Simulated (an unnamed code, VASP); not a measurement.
**HfO2: VASP beside the unnamed code**

Contents of INCAR:

```
ALGO = Normal
EDIFF = 1E-6
EDIFFG = -0.02
ENCUT = 520
GGA = PE
IBRION = 2
ISIF = 2
ISMEAR = -1
KPAR = 4
LASPH = True
LCHARG = False
LREAL = False
LWAVE = False
NELM = 100
NSW = 80
PREC = Accurate
SIGMA = 0.02
```

Contents of KPOINTS:

```
k-points
0
Gamma
  5 5 5
```

Contents of POSCAR:

```
HfO2
1.0
    5.0941750112      0.0000000000      0.0000000000
    0.0000000000      5.1506447000      0.0000000000
   -0.8761689838      0.0000000000      5.2029534954
Hf O
4 8
Direct
    0.2761357800      0.4580646800      0.7079073300
    0.7238642200      0.9580646800      0.7920926700
    0.7238642200      0.5419353200      0.2920926700
    0.2761357800      0.0419353200      0.2079073300
    0.4479978200      0.7425259500      0.9785779900
    0.5520021800      0.2425259500      0.5214220100
    0.5520021800      0.2574740500      0.0214220100
    0.4479978200      0.7574740500      0.4785779900
    0.0683607800      0.3307588800      0.3462527800
    0.9316392200      0.8307588800      0.1537472200
    0.9316392200      0.6692411200      0.6537472200
    0.0683607800      0.1692411200      0.8462527800
```

Input for the unnamed code:

```yaml
crystal:
  lattice:
    - [5.0941750112, 0.0, 0.0]
    - [0.0, 5.1506447, 0.0]
    - [-0.8761689838, 0.0, 5.2029534954]
  atoms:
    - { symbol: Hf, position: [0.27613578, 0.45806468, 0.70790733] }
    - { symbol: Hf, position: [0.72386422, 0.95806468, 0.79209267] }
    - { symbol: Hf, position: [0.72386422, 0.54193532, 0.29209267] }
    - { symbol: Hf, position: [0.27613578, 0.04193532, 0.20790733] }
    - { symbol: O, position: [0.44799782, 0.74252595, 0.97857799] }
    - { symbol: O, position: [0.55200218, 0.24252595, 0.52142201] }
    - { symbol: O, position: [0.55200218, 0.25747405, 0.02142201] }
    - { symbol: O, position: [0.44799782, 0.75747405, 0.47857799] }
    - { symbol: O, position: [0.06836078, 0.33075888, 0.34625278] }
    - { symbol: O, position: [0.93163922, 0.83075888, 0.15374722] }
    - { symbol: O, position: [0.93163922, 0.66924112, 0.65374722] }
    - { symbol: O, position: [0.06836078, 0.16924112, 0.84625278] }
kpoints:
  mp_grid: { grid: [5, 5, 5] }
scf:
  occupations: { method: fermi_dirac, width: 0.02 }
hamiltonian:
  xc: pbe
  pseudopotentials: { kind: paw, frozen_core: stored }
output:
  forces: true
  stress: true
  populations: true
  efg: { quadrupole_moments_barn: { Hf: 3.365, O: -0.02558 } }
  write_density: true
  write_potential: true
  elf: true
  volumetric_format: npy
relax:
  f_tol: 0.02
  max_steps: 60
```

Alike in both runs: task relaxation of the atoms; functional PBE; k mesh 5 × 5 × 5; occupations fermi-dirac, width 0.02 eV; no spin polarisation.

```csv
,VASP,unnamed code
version,VASP 6.6.1,unnamed code
potentials or method,"VASP PAW PBE potentials, release 64 (Hf_pv, O)","plane-wave PAW, scalar-relativistic"
plane-wave cutoff (eV),520,420
valence electrons in the cell,88,152
```

|  | VASP | unnamed code | unnamed code less VASP |
| --- | --- | --- | --- |
| gap on the k mesh at the Fermi level, each at its own relaxed structure (eV) | 4.09 | 4.13 | +0.032 |

VASP's potentials hold 88 valence electrons a cell and the unnamed code's 152, so a difference there can come from the potentials and not from the codes. The unnamed code's warnings: stress scf threshold loose.

Spin-orbit coupling is off throughout.

Cost of the runs:

|  | VASP | unnamed code |
| --- | --- | --- |
| wall time | not given | 79 s |
| run on | 4 cores (one MPI rank each) | 1 thread |
| processor | Intel Xeon Platinum 8259CL (Skylake/Cascade Lake) | AMD EPYC 9R14 (Zen 4) |
| launch command | `mpirun -np 4 vasp_std > vasp.out` | `dft run input.yaml --threads 1 --pin off --max-ram 3072MiB --backend cpu --events-out ev --progress --plain --runs-dir out` |

Each run was timed once on a shared host, so it is rough. The unnamed code's time covers its whole relaxation, of 5 steps. The unnamed code was a development build. These times show the scale of the cost.
